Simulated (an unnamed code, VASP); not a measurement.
Two plane-wave programs on BaS

Contents of INCAR:

```
PREC = Accurate
ENCUT = 500
EDIFF = 1E-6
ISMEAR = 0
SIGMA = 0.1
LREAL = F
LASPH = T
NELM = 120
ALGO = Normal
ISIF = 2
LWAVE = F
LCHARG = F
GGA = PE
NBANDS = 15
GGA_COMPAT = F
```

File KPOINTS:

```
Automatic mesh
0
Gamma
  6 6 6
```

Contents of POSCAR:

```
BaS
1.0
    0.0000000000      3.2123921744      3.2123921744
    3.2123921744      0.0000000000      3.2123921744
    3.2123921744      3.2123921744      0.0000000000
Ba S
1 1
Direct
    0.0000000000      0.0000000000      0.0000000000
    0.5000000000      0.5000000000      0.5000000000
```

Input for the unnamed code:

```yaml
crystal:
  lattice:
    - [0.0, 3.2123921744, 3.2123921744]
    - [3.2123921744, 0.0, 3.2123921744]
    - [3.2123921744, 3.2123921744, 0.0]
  atoms:
    - { symbol: Ba, position: [0.0, 0.0, 0.0] }
    - { symbol: S, position: [0.5, 0.5, 0.5] }
basis:
  ecutwfc: 420
kpoints:
  mp_grid: { grid: [6, 6, 6] }
hamiltonian:
  xc: pbe
scf:
  occupations: { method: gaussian, width: 0.1 }
  lower_state_search: "off"
output:
  forces: true
  stress: true
  eigenvalues: true
```

Change from the starting cell: species swapped into the NiPd type (R-3m, No. 166).

Alike in both runs: task single point; functional PBE; k mesh 6 × 6 × 6; occupations gaussian, width 0.1 eV; no spin polarisation.

```csv
,VASP,unnamed code
version,VASP 6.6.1,unnamed code
potentials or method,"VASP PAW PBE potentials, release 64 (Ba_sv, S), cutoff 500 eV","scalar-relativistic, plane waves, PAW"
valence electrons in the cell,16,16
```

```csv
,VASP,unnamed code,unnamed code less VASP
gap on the k mesh at the Fermi level (eV),2.14,2.23,+0.095
least direct gap on the mesh (eV),2.28,2.35,+0.065
pressure (GPa),0.6,0.1,-0.55
```

Neither program's run includes spin-orbit coupling.

How long it took:

|  | unnamed code | VASP |
| --- | --- | --- |
| wall time | 0.83 s | not given |
| run on | 1 thread | 1 core |
| processor | Intel Xeon 6975P-C (Granite Rapids) | Intel Xeon Platinum 8375C (Ice Lake) |
| launch command | `dft run input.yaml --threads 1 --pin off --max-ram 2560MiB --backend cpu --events-out ev --progress --plain --runs-dir out` | `mpirun -np 1 vasp_std > vasp.out` |

Each run was timed once on a host shared with other jobs, which can slow it. A time includes anything else that the run computed. The unnamed code was a development build.
